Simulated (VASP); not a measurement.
Input of a VASP 6.6.1 run:

Contents of INCAR:

```
SYSTEM = PdCl4
  PREC = Accurate
  ENCUT = 520
  EDIFF = 1E-6
  ISMEAR = 0
  SIGMA = 0.1
  LREAL = .False.
  LASPH = .True.
  NELM = 150
  ALGO = Normal
  ISIF = 2
  LWAVE = .False.
  LCHARG = .False.
  ISPIN = 2
  MAGMOM = 1 0 0 0 0
  LORBIT = 11
  LMAXMIX = 4
  GGA = PE
  NBANDS = 31
```

The input KPOINTS:

```
Automatic mesh
0
Gamma
  4 4 6
  0 0 0
```

File POSCAR:

```
PdCl4
1.0
    4.1370703551     -4.3625746325      0.0000000000
    4.1370703551      4.3625746325      0.0000000000
    0.0000000000      0.0000000000      3.5776314604
Pd Cl
1 4
Direct
    0.0000000000      0.0000000000      0.0000000000
    0.8187542765      0.1812457235      0.5000000000
    0.1812457235      0.8187542765      0.5000000000
    0.2808986261      0.2808986261      0.0000000000
    0.7191013739      0.7191013739      0.0000000000
```

Potentials or basis: VASP PAW PBE potentials, release 64 (Pd, Cl).

The run is started by

```bash
$ cat potpaw_PBE.64/Pd/POTCAR potpaw_PBE.64/Cl/POTCAR > POTCAR
$ mpirun -np 1 vasp_std > vasp.out
```

(1) Estimate the band gap on the k mesh.

(2) What does it give for the net moment?

## Answers

(1) zero (filled and empty bands overlap).

(2) 0.01 μB per cell.

Run time: the PBE single point behind this (5 atoms in its input) took 4.3 min (wall time) on one MPI rank of Intel Xeon 6975P-C (Granite Rapids). The host was shared with other jobs, which can slow a run.
